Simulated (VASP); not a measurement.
A run of VASP 6.6.1:

Contents of INCAR:

```
  ALGO = Normal
  EDIFF = 1E-6
  ENCUT = 520
  GGA = PE
  ISIF = 2
  ISMEAR = 0
  ISYM = 0
  LASPH = T
  LCHARG = F
  LREAL = F
  LWAVE = F
  NBANDS = 66
  NELM = 60
  PREC = Accurate
  SIGMA = 0.1
```

File KPOINTS:

```
k-points
0
Gamma
  3 3 3
```

POSCAR

```
Cu
1.0
    4.3307884248     -0.5817822815     -0.6402571764
   -0.5681066232      5.6116534249      0.6158237914
   -0.6632371282      0.5996518492      5.1395760919
Cu
10
Direct
    0.2928738024      0.7850473628      0.4570649475
    0.8928803397     -0.0149516405      0.5570780555
    0.6928743545      0.5850360598      0.8570520814
    0.2928804615      0.7850390199      0.9570658568
    0.8928675719     -0.0149663968      1.0570589222
    0.6928851314      0.5850537145      0.3570724116
    0.0928883310      0.3850478307      0.7570672488
    0.4928651929      0.1850372568      0.6570621754
    0.0928772080      0.3850491894      0.2570601134
    0.4928781601      0.1850386458      0.1570719368
```

Potentials or basis: VASP PAW PBE potentials, release 64 (Cu).

The run is started by

```sh
$ cat potpaw_PBE.64/Cu/POTCAR > POTCAR
$ mpirun -np 1 vasp_std > vasp.out
```

Hardware: 1 thread of AMD EPYC 9R45 96-Core Processor (Zen 5), on a shared host.

**Question.** Estimate the wall time of this run.

**Answer.** Run time: 75 s on 1 thread of AMD EPYC 9R45 96-Core Processor (Zen 5) (shared host), peak memory 0.23 GiB. Counts: scf iterations 15, k points 14.
